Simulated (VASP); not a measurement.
Write the native input for VASP 6.6.1 that does the following.

| Property | Result |
| --- | --- |
| Task | relaxation of cell and atoms |
| Functional | PBE |
| Potentials or basis | VASP PAW PBE potentials, release 64 (S, W_sv) |
| Cutoff | 500 eV |
| k mesh | 12 × 12 × 2 |
| Occupations | gaussian, width 0.02 eV |
| Spin | no spin polarisation |
| Dipole correction | no |
| Further INCAR settings | ALGO = Normal; EDIFF = 1e-07; IBRION = 2; EDIFFG = -0.01; NSW = 80; ISIF = 3 |

The structure of WS2 lies in POSCAR:

```
WS2
1.0
    3.1873440259      0.0000000000      0.0000000000
   -1.5936720130      2.7603208970      0.0000000000
    0.0000000000      0.0000000000     14.6152601952
S W
4 2
Direct
    0.3333333333      0.6666666667      0.6425165788
    0.6666666667      0.3333333333      0.1425165788
    0.6666666667      0.3333333333      0.3574834212
    0.3333333333      0.6666666667      0.8574834212
    0.3333333333      0.6666666667      0.2500000000
    0.6666666667      0.3333333333      0.7500000000
```

These files were run (other wordings do the same):

INCAR

```
SYSTEM = WS2
PREC = Accurate ; ENCUT = 500
EDIFF = 1E-7 ; ISMEAR = 0
SIGMA = 0.02 ; LREAL = .FALSE.
LASPH = .TRUE. ; NELM = 120
ALGO = Normal ; ISIF = 3
LWAVE = .FALSE. ; LCHARG = .FALSE.
GGA = PE ; IBRION = 2
NSW = 80 ; EDIFFG = -0.01
GGA_COMPAT = .FALSE. ; NELMIN = 4
```

KPOINTS

```
Automatic mesh
0
G
  12 12 2
  0 0 0
```

Potentials or basis: VASP PAW PBE potentials, release 64 (S, W_sv).

Launch:

```sh
$ cat potpaw_PBE.64/S/POTCAR potpaw_PBE.64/W_sv/POTCAR > POTCAR
$ mpirun -np 1 vasp_std > vasp.out
```

It gave:

```
Pressure after relaxing      : 0.0 GPa
Largest force after relaxing : 0.009 eV/Å
Band gap on the k mesh       : 1.61 eV (least direct gap 1.80 eV)
```

Caveat: the relaxation stopped at its first step, so nothing moved; spin-orbit coupling is left out, which moves the levels of the heavy elements; this functional lacks dispersion, which binds layers or chains, so the pressure and a relaxed spacing across them are unreliable.

Run time: 3.3 min on 1 thread of Oxide Virtual Turin-like Processor, with other jobs on the host, peak memory 0.27 GiB.
